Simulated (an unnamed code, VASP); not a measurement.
One calculation of Yb, two programs

POSCAR

```
Yb
1.0
    0.0000000000      2.6096620394      2.6096620394
    2.6096620394      0.0000000000      2.6096620394
    2.6096620394      2.6096620394      0.0000000000
Yb
1
Direct
    0.0000000000      0.0000000000      0.0000000000
```

Contents of INCAR.step1:

```
PREC = Accurate
ENCUT = 520
ISMEAR = 1
SIGMA = 0.1
LREAL = False
LASPH = True
NELM = 80
NBANDS = 18
GGA = PE
ALGO = Normal
EDIFF = 1E-4
LWAVE = True
LCHARG = False
```

The input INCAR.step2:

```
PREC = Accurate
ENCUT = 520
EDIFF = 1E-6
ISMEAR = 1
SIGMA = 0.1
LREAL = False
LASPH = True
NELM = 80
ALGO = Normal
ISIF = 2
LWAVE = False
LCHARG = False
METAGGA = R2SCAN
LMIXTAU = True
NBANDS = 18
ISTART = 1
```

KPOINTS

```
Automatic mesh
0
Gamma
  10 10 10
```

Input for the unnamed code:

```yaml
crystal:
  lattice:
    - [0.0, 2.6096620394, 2.6096620394]
    - [2.6096620394, 0.0, 2.6096620394]
    - [2.6096620394, 2.6096620394, 0.0]
  atoms:
    - { symbol: Yb, position: [0.0, 0.0, 0.0] }
hamiltonian:
  xc: r2scan
  pseudopotentials:
    kind: paw
    paw:
      Yb: "pseudopotentials/Yb.paw"
basis:
  ecutwfc: 500
  fft_grid_basis: typed
kpoints:
  mp_grid: { grid: [10, 10, 10], shift: [0, 0, 0] }
magnetization:
  spin_polarized: false
scf:
  occupations: { method: methfessel_paxton, width: 0.1 }
  lower_state_search: "off"
output:
  stress: true
```

Alike in both runs: task single point; functional r2SCAN; k mesh 10 × 10 × 10; occupations methfessel-paxton of order 1, width 0.1 eV; no spin polarisation.

|  | VASP | unnamed code |
| --- | --- | --- |
| version | VASP 6.6.1 | unnamed code |
| potentials or method | VASP PAW PBE potentials, release 64 (Yb) | plane waves (500 eV) with PAW, scalar-relativistic |
| plane-wave cutoff (eV) | 520 | 500 |
| valence electrons in the cell | 24 | 24 |

```tsv
	VASP	unnamed code	unnamed code less VASP
pressure (GPa)	-0.2	-0.3	-0.07
```

VASP's potentials were made for PBE, not for r2SCAN. With one functional, cell and mesh, what is left measures potentials, basis and numerics.

Neither program's run includes spin-orbit coupling.

Time and hardware:

- unnamed code: 3.2 s of wall time on 2 threads of an Arm Neoverse V2, started by `dft run input.yaml --threads 2 --pin off --max-ram 5120MiB --backend cpu --events-out ev --progress --plain --runs-dir out`.

Each time is that of a single run on a shared host, so it is rough. A run may also have computed things that aren't shown. The unnamed code was a development build.
